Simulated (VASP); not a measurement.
Input of a VASP 6.6.1 run:

The input INCAR:

```
SYSTEM = Al
ALGO = Normal
EDIFF = 1E-6
ENCUT = 500
GGA = PE
GGA_COMPAT = .FALSE.
ISIF = 2
ISMEAR = 0
IVDW = 12
LASPH = .TRUE.
LCHARG = .TRUE.
LELF = .TRUE.
LREAL = .FALSE.
LVHAR = .TRUE.
LWAVE = .FALSE.
NBANDS = 8
NELM = 120
PREC = Accurate
SIGMA = 0.1
```

Contents of KPOINTS:

```
k-points
0
G
  18 18 18
  0 0 0
```

File POSCAR:

```
Al
1.0
    0.0000000000      1.9911158446      1.9911158446
    1.9911158446      0.0000000000      1.9911158446
    1.9911158446      1.9911158446      0.0000000000
Al
1
Direct
    0.0000000000      0.0000000000      0.0000000000
```

Potentials or basis: VASP PAW PBE potentials, release 64 (Al).

Command:

```sh
$ cat potpaw_PBE.64/Al/POTCAR > POTCAR
$ mpirun -np 1 vasp_std > vasp.out
```

Task: What does it give for the pressure?

Result: 0.0 GPa.

Task: Predict the dispersion energy per atom.

Result: -0.352 eV.

Task: Estimate the band gap on the k mesh.

Result: Zero (an odd number of electrons rules out a gap without spin polarisation).

Time and hardware: the PBE+D3(BJ) single point behind this took 26 s (wall time) on one MPI rank of Intel Xeon (Emerald Rapids). The host was shared, so the time is rough.
